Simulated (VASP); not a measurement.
Wanted: the native input for a VASP 6.6.1 run.

- Task: single point
- Functional: PBEsol
- Potentials or basis: VASP PAW PBE potentials, release 64 (Ir_sv_GW, As_d)
- Cutoff: 560 eV
- k mesh: 8 × 8 × 8
- Occupations: gaussian, width 0.05 eV
- Spin: no spin polarisation
- Dipole correction: no
- Further INCAR settings: ALGO = Normal; EDIFF = 1e-06; NBANDS = 40

The structure of AsIr lies in POSCAR:

```
AsIr
1.0
    2.8892382852      0.0000000000      0.0000000000
    0.0000000000      2.8892382852      0.0000000000
    0.0000000000      0.0000000000      7.7417272410
Ir As
2 2
Direct
    0.0000000000      0.5000000000      0.0000000000
    0.5000000000      0.0000000000      0.5000000000
    0.0000000000      0.0000000000      0.2500000000
    0.0000000000      0.0000000000      0.7500000000
```

One way to write it, as run:

INCAR

```
PREC     = Accurate       # precision mode
ENCUT    = 560            # plane-wave cutoff, eV
EDIFF    = 1E-6           # SCF threshold, eV
ISMEAR   = 0              # smearing method
SIGMA    = 0.05           # smearing width, eV
LREAL    = False          # projectors in reciprocal space
LASPH    = True           # aspherical terms in the spheres
NELM     = 120            # most SCF steps
ALGO     = Normal         # electronic algorithm
ISIF     = 2              # what is computed and relaxed
LWAVE    = False          # write WAVECAR
LCHARG   = True           # write CHGCAR
GGA      = PS             # functional
LELF     = True           # ELF
LVHAR    = True         
NBANDS   = 40             # bands
GGA_COMPAT= False
```

KPOINTS

```
Automatic mesh
0
Gamma
  8 8 8
```

Potentials or basis: VASP PAW PBE potentials, release 64 (Ir_sv_GW, As_d).

Command:

```sh
$ cat potpaw_PBE.64/Ir_sv_GW/POTCAR potpaw_PBE.64/As_d/POTCAR > POTCAR
$ mpirun -np 1 vasp_std > vasp.out
```

Results of the run:

The pressure is 2.9 GPa and the band gap on the k mesh is zero (bands 32 and 33 overlap by 1.44 eV).

Caveat: the PAW data sets were made with another functional, which shifts forces and pressure a little; spin-orbit coupling is left out, which moves the levels of the heavy elements.

Run time: 3 min on 1 thread of Intel(R) Xeon(R) 6975P-C (Granite Rapids), with other jobs on the host, peak memory 0.31 GiB.
